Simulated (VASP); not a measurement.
Crystal: Eu.

```
CELL_PARAMETERS angstrom
-2.02816 2.02816 2.02816
2.02816 -2.02816 2.02816
2.02816 2.02816 -2.02816
ATOMIC_POSITIONS crystal
Eu 0.00000 0.00000 0.00000
```

```yaml
Program: VASP 6.6.1
Task: relaxation of cell and atoms
Functional: PBE
Potentials_or_basis: VASP PAW PBE potentials, release 64 (Eu)
Cutoff: 600 eV
k_mesh: 14 × 14 × 14
Occupations: fermi-dirac, width 0.05 eV
Spin: collinear spin, ferromagnetic start
Starting_moments: "[7.0] μB"
```

At the start: pressure 4.7 GPa; volume 33.37 Å³/atom.

**Question.** How do energy, volume and symmetry change on relaxing?

**Answer.** Over 9 steps the energy falls by 100.8 meV/atom and the volume is 41.19 Å³/atom (+23.4 %); space group Im-3m (No. 229, to 0.1 Å) before and after; moment 7.24 μB per cell.

The path:
```tsv
step	energy change (eV)	largest force (eV/Å)	pressure (GPa)	volume (Å³)
1	0.0000	0.0000	4.74	33.37
2	-0.0892	0.0000	1.27	38.37
3	-0.1005	0.0000	-0.23	41.83
4	-0.1008	0.0000	0.12	41.24
5	-0.1008	0.0000	-0.07	41.44
6	-0.1008	0.0000	-0.21	41.32
7	-0.1006	0.0000	0.17	40.96
8	-0.1008	0.0000	0.06	41.12
9	-0.1008	0.0000	0.01	41.19
```

Final structure:
```cif
data_structure
_symmetry_space_group_name_H-M 'P 1'
_symmetry_Int_Tables_number 1
_cell_length_a 3.7681
_cell_length_b 3.7681
_cell_length_c 3.7681
_cell_angle_alpha 109.471
_cell_angle_beta 109.471
_cell_angle_gamma 109.471
_cell_volume 41.19
loop_
_atom_site_label
_atom_site_type_symbol
_atom_site_fract_x
_atom_site_fract_y
_atom_site_fract_z
_atom_site_occupancy
Eu1 Eu 0.00000 0.00000 0.00000 1
```

Caveat: the volume moved by over 15 % at a fixed basis, so the end points are rough; semilocal functionals describe open f shells poorly, which spoils levels, moments and volumes.

Cost: the PBE cell relaxation behind this took 22 min on one MPI rank of Intel Xeon Platinum 8124M (Skylake/Cascade Lake). The command was `mpirun -np 1 vasp_std > vasp.out`. The host was shared with other jobs, which can slow a run.
